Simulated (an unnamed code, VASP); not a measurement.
One calculation of SiMo3, two programs

```
CELL_PARAMETERS angstrom
4.90645 0.00000 0.00000
0.00000 4.90645 0.00000
0.00000 0.00000 4.90645
ATOMIC_POSITIONS crystal
Si 0.00000 0.00000 0.00000
Si 0.50000 0.50000 0.50000
Mo 0.25000 0.00000 0.50000
Mo 0.50000 0.75000 0.00000
Mo 0.75000 0.00000 0.50000
Mo 0.50000 0.25000 0.00000
Mo 0.00000 0.50000 0.75000
Mo 0.00000 0.50000 0.25000
```

Alike in both runs: task single point; functional r2SCAN; k mesh 8 × 8 × 8; occupations gaussian, width 0.1 eV; no spin polarisation.

|  | VASP | unnamed code |
| --- | --- | --- |
| version | VASP 6.6.1 | unnamed code |
| potentials or method | VASP PAW PBE potentials, release 64 (Si, Mo_sv) | scalar-relativistic, plane waves, PAW |
| plane-wave cutoff (eV) | 550 | 500 |
| valence electrons in the cell | 92 | 92 |

```csv
,VASP,unnamed code,unnamed code less VASP
gap on the k mesh at the Fermi level (eV),none,none,-
pressure (GPa),-2.5,-3.4,-0.91
```

VASP's potentials were made for PBE, not for r2SCAN. A gap of «none» marks a metal or a gap that the smearing closes. The functional is the same, so the differences come from potentials, cutoffs and numerics.

How long it took:

- unnamed code: 150 s of wall time on 1 thread of an Arm Neoverse V1, started by `dft run input.yaml --threads 1 --pin off --max-ram 2560MiB --backend cpu --events-out ev --progress --plain --runs-dir out`.

Each run was timed once on a host shared with other jobs, which can slow it. A time includes anything else that the run computed. The unnamed code was a development build. These times show the scale of the cost.
